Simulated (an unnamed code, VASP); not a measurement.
**One calculation of Hf3N2, two programs**

```
CELL_PARAMETERS angstrom
1.58430 0.91470 7.64276
-1.58430 0.91470 7.64276
0.00000 -1.82940 7.64276
ATOMIC_POSITIONS crystal
Hf 0.77891 0.77891 0.77891
Hf 0.22109 0.22109 0.22109
Hf 0.00000 0.00000 0.00000
N 0.61094 0.61094 0.61094
N 0.38906 0.38906 0.38906
```

Alike in both runs: task relaxation of cell and atoms; functional LDA; k mesh 12 × 12 × 12; occupations fermi-dirac, width 0.15 eV; no spin polarisation.

|  | VASP | unnamed code |
| --- | --- | --- |
| version | VASP 6.6.1 | unnamed code |
| potentials or method | VASP PAW LDA potentials, release 64 (Hf_pv, N) | scalar-relativistic, plane waves, PAW |
| plane-wave cutoff (eV) | 600 | 420 |
| valence electrons in the cell | 40 | 88 |

The unnamed code gave:

| Property | Result |
| --- | --- |
| gap on the k mesh at the Fermi level, each at its own relaxed structure (eV) | none |
| relaxed volume (Å³/atom) | 13.29 |
| relaxed length of the cell vector where the two differ most in proportion (Å) | 7.861 |

Question: What did VASP give for the same quantities?

Answer: gap on the k mesh at the Fermi level, each at its own relaxed structure (eV): none; relaxed volume (Å³/atom): 13.27; relaxed length of the cell vector where the two differ most in proportion (Å): 7.860.

LDA's correlation is that of Perdew and Zunger in VASP and of Perdew and Wang (1992) in the unnamed code. A gap of «none» marks a metal or a gap that the smearing closes. VASP's potentials hold 40 valence electrons a cell and the unnamed code's 88, so a difference there can come from the potentials and not from the codes.

Neither program's run includes spin-orbit coupling.

Cost of the runs:

|  | VASP | unnamed code |
| --- | --- | --- |
| wall time | not given | 192 s |
| run on | 1 core | 1 thread |
| processor | Intel Xeon Platinum 8488C (Sapphire Rapids) | Intel Xeon Platinum 8488C (Sapphire Rapids) |
| launch command | `mpirun -np 1 vasp_std > vasp.out` | `dft run input.yaml --threads 1 --pin off --max-ram 3072MiB --backend cpu --events-out ev --progress --plain --runs-dir out` |

Each run was timed once on a shared host, so it is rough. The unnamed code's time covers its whole relaxation, of 8 steps. The unnamed code was a development build. These times show the scale of the cost.
